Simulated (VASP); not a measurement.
Crystal: CdO2.

```
CELL_PARAMETERS angstrom
2.82148 0.00000 0.00000
-1.41074 2.44348 0.00000
0.00000 0.00000 6.28728
ATOMIC_POSITIONS crystal
Cd 0.00000 0.00000 0.00000
O 0.33333 0.66667 0.40169
O 0.33333 0.66667 0.59831
```

| Quantity | Value |
| --- | --- |
| Program | VASP 6.6.1 |
| Task | relaxation of cell and atoms |
| Functional | r2SCAN |
| Dispersion | rVV10 |
| Potentials or basis | VASP PAW PBE potentials, release 64 (Cd, O) |
| Cutoff | 600 eV |
| k mesh | 12 × 12 × 4 |
| Occupations | fermi-dirac, width 0.03 eV |
| Spin | no spin polarisation |

At the start: pressure 1.3 GPa; volume 14.45 Å³/atom.

**Question.** Where does the relaxation end?

**Answer.** Over 38 steps the energy falls by 24.1 meV/atom and the volume is 13.70 Å³/atom (-5.2 %); space group P-6m2 (No. 187, to 0.1 Å) before and after.

Step by step:
```
step  energy change (eV)  largest force (eV/Å)  pressure (GPa)  volume (Å³)
   1              0.0000                1.2378            1.27        43.35
   2              0.3414                4.7149           -9.38        44.06
   3             -0.0103                0.0480           -0.82        43.44
   4             -0.0104                0.0615           -0.64        43.43
   5             -0.0104                0.0813           -0.60        43.43
   6             -0.0154                0.0968           -0.48        43.17
   7             -0.0289                0.2033            0.09        42.38
   8             -0.0478                0.6561            2.09        40.78
   9              0.0460                2.3827           11.58        37.50
  10             -0.0378                1.4359            4.31        40.13
  11             -0.0381                1.4240            4.31        40.12
  12             -0.0390                1.3895            4.30        40.08
  13             -0.0407                1.3258            4.29        39.99
  14             -0.0436                1.2130            4.29        39.82
  15             -0.0476                1.0078            4.38        39.48
  16             -0.0408                0.4964            5.21        38.79
  17             -0.0478                0.9114            4.58        39.29
  18             -0.0499                0.8297            4.30        39.35
  19             -0.0551                0.5824            3.48        39.54
  20             -0.0604                0.0885            1.95        39.92
  21             -0.0607                0.0576            1.51        40.04
  22             -0.0613                0.0445            1.46        40.08
  23             -0.0629                0.0053            1.32        40.20
  24             -0.0654                0.0734            1.05        40.45
  25             -0.0679                0.2325            0.55        40.94
  26             -0.0680                0.2798            0.42        41.09
  27             -0.0688                0.0563           -0.50        41.30
  28             -0.0688                0.0204           -0.29        41.25
  29             -0.0692                0.0252           -0.29        41.25
  30             -0.0701                0.0394           -0.31        41.25
  31             -0.0716                0.0478           -0.30        41.25
  32             -0.0716                0.0436           -0.14        41.25
  33             -0.0719                0.0343           -0.19        41.25
  34             -0.0720                0.0427           -0.24        41.25
  35             -0.0721                0.0391           -0.23        41.25
  36             -0.0720                0.1292           -0.34        41.14
  37             -0.0721                0.0421           -0.28        41.20
  38             -0.0722                0.0100           -0.07        41.10
```

Final structure:
```
Cd O
1.0
     2.91244    0.00000    0.00000
    -1.45622    2.52225    0.00000
     0.00000    0.00000    5.59538
Cd O
1 2
Cartesian
  0.0000 0.0000 5.5954
  0.0000 1.6815 2.1565
  0.0000 1.6815 3.4389
```

Caveat: the standard files for N, O and F lose accuracy on very short bonds; the PAW data sets were made with another functional, which shifts forces and pressure a little.

Timing: the VASP run behind this (3 atoms in its input) took 55 min (wall time) on one MPI rank of Intel Xeon 6975P-C (Granite Rapids). Launch command: `mpirun -np 1 vasp_std > vasp.out`. The host was shared with other jobs.
